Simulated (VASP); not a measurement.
# ZrC (Fm-3m) in VASP: further runs, part 2 of 2

VASP 6.6.1. Earlier steps stand in the parts before.

### Step 6. Relaxation of cell and atoms, PBEsol

This run uses another cell than the first one, of 12.72 Å³/atom.

The input, INCAR:

```
SYSTEM = ZrC
PREC     = Accurate       ! precision mode
ENCUT    = 600            ! plane-wave cutoff, eV
EDIFF    = 1E-7           ! SCF threshold, eV
ISMEAR   = 0              ! smearing method
SIGMA    = 0.1            ! smearing width, eV
LREAL    = .False.        ! projectors in reciprocal space
LASPH    = .True.         ! aspherical terms in the spheres
NELM     = 120            ! most SCF steps
ALGO     = Normal         ! electronic algorithm
ISIF     = 3              ! what is computed and relaxed
LWAVE    = .False.        ! write WAVECAR
LCHARG   = .False.        ! write CHGCAR
GGA      = PS             ! functional
IBRION   = 2              ! ionic algorithm
NSW      = 100            ! ionic steps
EDIFFG   = -0.005         ! ionic threshold
GGA_COMPAT= .False.      
NELMIN   = 4
```

The input, KPOINTS:

```
regular mesh
0
Gamma
  16 16 16
  0 0 0
```

The input, POSCAR:

```
ZrC
1.0
    0.0000000000      2.3345629349      2.3345629349
    2.3345629349      0.0000000000      2.3345629349
    2.3345629349      2.3345629349      0.0000000000
Zr C
1 1
Direct
    0.0000000000      0.0000000000      0.0000000000
    0.5000000000      0.5000000000      0.5000000000
```

Potentials or basis: VASP PAW PBE potentials, release 64 (Zr_sv, C).

Command:

```sh
> cat potpaw_PBE.64/Zr_sv/POTCAR potpaw_PBE.64/C/POTCAR > POTCAR
> mpirun -np 1 vasp_std > vasp.out
```

OUTCAR:

```text
SYSTEM = ZrC
   PREC = Accurate
   ENCUT = 600
   EDIFF = 1E-7
   ISMEAR = 0
   LREAL = .False.
   LASPH = .True.
   NELM = 120
   ISIF = 3
   GGA = PS
   IBRION = 2
   NSW = 100
   EDIFFG = -0.005
   NELMIN = 4

 ion  position               nearest neighbor table
   1  0.000  0.000  0.000-   2 2.33   2 2.33   2 2.33   2 2.33   2 2.33   2 2.33
   2  0.500  0.500  0.500-   1 2.33   1 2.33   1 2.33   1 2.33   1 2.33   1 2.33

  LATTYP: Found a face centered cubic cell.
 ALAT       =     4.6691258698

  Lattice vectors:

 A1 = (   0.0000000000,   2.3345629349,   2.3345629349)
 A2 = (   2.3345629349,   0.0000000000,   2.3345629349)
 A3 = (   2.3345629349,   2.3345629349,   0.0000000000)

Analysis of symmetry for initial positions (statically):
=====================================================================
 Subroutine PRICEL returns:
 Original cell was already a primitive cell.

 Routine SETGRP: Setting up the symmetry group for a
 face centered cubic supercell.

 Subroutine GETGRP returns: Found 48 space group operations
 (whereof 48 operations were pure point group operations)
 out of a pool of 48 trial point group operations.

The static configuration has the point symmetry O_h .

Analysis of symmetry for dynamics (positions and initial velocities):
=====================================================================
 Subroutine PRICEL returns:
 Original cell was already a primitive cell.

 Routine SETGRP: Setting up the symmetry group for a
 face centered cubic supercell.

 Subroutine GETGRP returns: Found 48 space group operations
 (whereof 48 operations were pure point group operations)
 out of a pool of 48 trial point group operations.

The dynamic configuration has the point symmetry O_h .

 Subroutine INISYM returns: Found 48 space group operations
 (whereof 48 operations are pure point group operations),
 and found     1 'primitive' translations

----------------------------------------------------------------------------------------

[... 134 lines left out ...]

 Free energy of the ion-electron system (eV)
  ---------------------------------------------------
  ext. energy  EPLUGINS =         0.00000000
  ---------------------------------------------------
  free energy    TOTEN  =       -20.57439795 eV

  energy without entropy =      -20.57265163  energy(sigma->0) =      -20.57352479

------------------------ aborting loop because EDIFF is reached ----------------------------------------

  FORCE on cell =-STRESS in cart. coord.  units (eV):
  Direction    XX          YY          ZZ          XY          YZ          ZX
  --------------------------------------------------------------------------------------
  -------------------------------------------------------------------------------------
  Total        0.0407224      0.0407224      0.0407224     -0.0000000     -0.0000000      0.0000000
  in kB        2.5638767      2.5638767      2.5638767     -0.0000000     -0.0000000      0.0000000
  external PRESSURE =       2.5638767 kB  Pullay stress =       0.0000000 kB
[... 59 lines left out ...]
--------------------------------------- Ionic step        3  -------------------------------------------

 number of electron      16.0000000 magnetization

 Free energy of the ion-electron system (eV)
  ---------------------------------------------------
  ext. energy  EPLUGINS =         0.00000000
  ---------------------------------------------------
  free energy    TOTEN  =       -20.57441949 eV

  energy without entropy =      -20.57266693  energy(sigma->0) =      -20.57354321

 E-fermi :   9.6958     XC(G=0): -12.3737

 val. band max:        9.6698965250   @ k =   0.3750   0.3125   0.0000
 cond. band min:       9.7351851815   @ k =   0.4375   0.4375   0.0000
 fundamental gap:      0.0652886565
 Fermi energy:         9.6957981335

 k-point     1 :       0.0000    0.0000    0.0000
  band No.  band energies     occupation
      1     -38.1889      2.00000
      2     -15.9173      2.00000
      3     -15.9173      2.00000
      4     -15.9173      2.00000
      5      -1.6361      2.00000
      6      10.6680      0.00000
      7      10.6680      0.00000
      8      10.6681      0.00000
      9      10.7753      0.00000
     10      10.7753      0.00000
     11      10.7753      0.00000
     12      12.5728      0.00000
[... 331 lines left out ...]
 k-point    24 :      -0.0625    0.0625    0.0000
  band No.  band energies     occupation
      1     -38.1778      2.00000
      2     -16.0088      2.00000
      3     -15.9414      2.00000
      4     -15.9189      2.00000
      5      -1.3924      2.00000
      6       9.3058      2.00000
      7       9.5227      1.98566
      8       9.6512      1.47212
      9      10.9224      0.00000
     10      11.5728      0.00000
     11      11.6660      0.00000
     12      13.2171      0.00000

 [... further k-points ...]

------------------------ aborting loop because EDIFF is reached ----------------------------------------

  FORCE on cell =-STRESS in cart. coord.  units (eV):
  Direction    XX          YY          ZZ          XY          YZ          ZX
  --------------------------------------------------------------------------------------
  -------------------------------------------------------------------------------------
  Total        0.0013044      0.0013044      0.0013044     -0.0000000     -0.0000000      0.0000000
  in kB        0.0820385      0.0820385      0.0820385     -0.0000000     -0.0000000      0.0000000
  external PRESSURE =       0.0820385 kB  Pullay stress =       0.0000000 kB
[... 17 lines left out ...]
  FREE ENERGIE OF THE ION-ELECTRON SYSTEM (eV)
  ---------------------------------------------------
  free  energy   TOTEN  =       -20.5744194908 eV

  energy  without entropy=      -20.5726669303  energy(sigma->0) =      -20.57354321

 reached required accuracy - stopping structural energy minimisation
```

Run time: 83 s. Hardware: 1 thread of Intel Xeon 8259CL, shared host; peak memory 0.21 GiB.

Results:

```yaml
Free_energy: -20.5744 eV
Relaxed_volume: 12.74 Å³/atom
Relaxed_cell: a = 3.303 Å, b = 3.303 Å, c = 3.303 Å, α = 60.00°, β = 60.00°, γ = 60.00°
Space_group_after_relaxing_to_0.1_Å: Fm-3m (No. 225)
Energy_gained_by_relaxing: 0.0 meV/atom
Ionic_steps: 3
Pressure_after_relaxing: 0.0 GPa
Band_gap_on_the_k_mesh: zero (bands 8 and 9 overlap by 1.33 eV)
```

Final structure:
```xyz
2
Lattice="0.0000 2.3354 2.3354 2.3354 0.0000 2.3354 2.3354 2.3354 0.0000" Properties=species:S:1:pos:R:3 pbc="T T T"
Zr    0.0000    0.0000    0.0000
C     2.3354    2.3354    2.3354
```

Caveat: the PAW data sets were made with another functional, which shifts forces and pressure a little.

### Step 7. Single point, PBEsol, non-collinear spin, zero start, spin-orbit coupling

This run uses another cell than the first one, of 12.72 Å³/atom.

The input, INCAR:

```
SYSTEM = ZrC
  PREC = Accurate
  ENCUT = 600
  EDIFF = 1E-6
  ISMEAR = 0
  SIGMA = 0.1
  LREAL = .FALSE.
  LASPH = .TRUE.
  NELM = 200
  ALGO = Normal
  ISIF = 2
  LWAVE = .FALSE.
  LCHARG = .FALSE.
  LNONCOLLINEAR = .TRUE.
  MAGMOM = 0 0 0 0 0 0
  LORBIT = 11
  LSORBIT = .TRUE.
  GGA_COMPAT = .FALSE.
  LORBMOM = .TRUE.
  LMAXMIX = 4
  GGA = PS
  NBANDS = 28
```

The input, KPOINTS:

```
regular mesh
0
G
  16 16 16
  0 0 0
```

POSCAR is that of step 6.

Command:

```sh
> cat potpaw_PBE.64/Zr_sv/POTCAR potpaw_PBE.64/C/POTCAR > POTCAR
> mpirun -np 1 vasp_ncl > vasp.out
```

Wall time 5.4 min (1 thread of Intel Xeon 8259CL, shared host); peak memory 0.37 GiB.

The run converged. Its results:

* Free energy: -20.6445 eV
* Pressure: 0.2 GPa
* Net moment: 0.00 μB per cell
* Valence electrons inside the program's atomic spheres: Zr 9.89; C 2.35

Moments on the atoms (μB; x, y, z):
```
Zr  0.00 0.00 0.00
C   0.00 0.00 0.00
```

Caveat: the PAW data sets were made with another functional, which shifts forces and pressure a little.

### Step 8. The runs side by side

```tsv
task	level	spin	cell	k mesh	cutoff (eV)	gap on the mesh (eV)	pressure (GPa)
single point	PBEsol	off	a = 3.345 Å, angles 60.0°, 2 atoms	6 × 6 × 6	600	none	-8.1
single point	PBEsol	off	a = 3.302 Å, angles 60.0°, 2 atoms	16 × 16 × 16	600	none	0.3
single point	r2SCAN	off	a = 3.302 Å, angles 60.0°, 2 atoms	16 × 16 × 16	660	none	6.7
relaxation of cell and atoms	PBEsol	off	relaxed from a = 3.302 Å, angles 60.0°, 2 atoms	16 × 16 × 16	600	none	0.0
single point	PBEsol	non-collinear, zero start, SOC	a = 3.302 Å, angles 60.0°, 2 atoms	16 × 16 × 16	600	-	0.2
```

Alike in all rows: potentials or basis VASP PAW PBE potentials, release 64 (Zr_sv, C); smearing gaussian 0.1 eV.

Caveats: some runs use coarse meshes; the PAW data sets were made with another functional, which shifts forces and pressure a little; the cell stands under pressure (at least some runs).

Total energies depend on the potentials used, so only differences within one code and one set of settings carry meaning.

The gap in the log of VASP goes by the Fermi energy; the results here count the filled bands.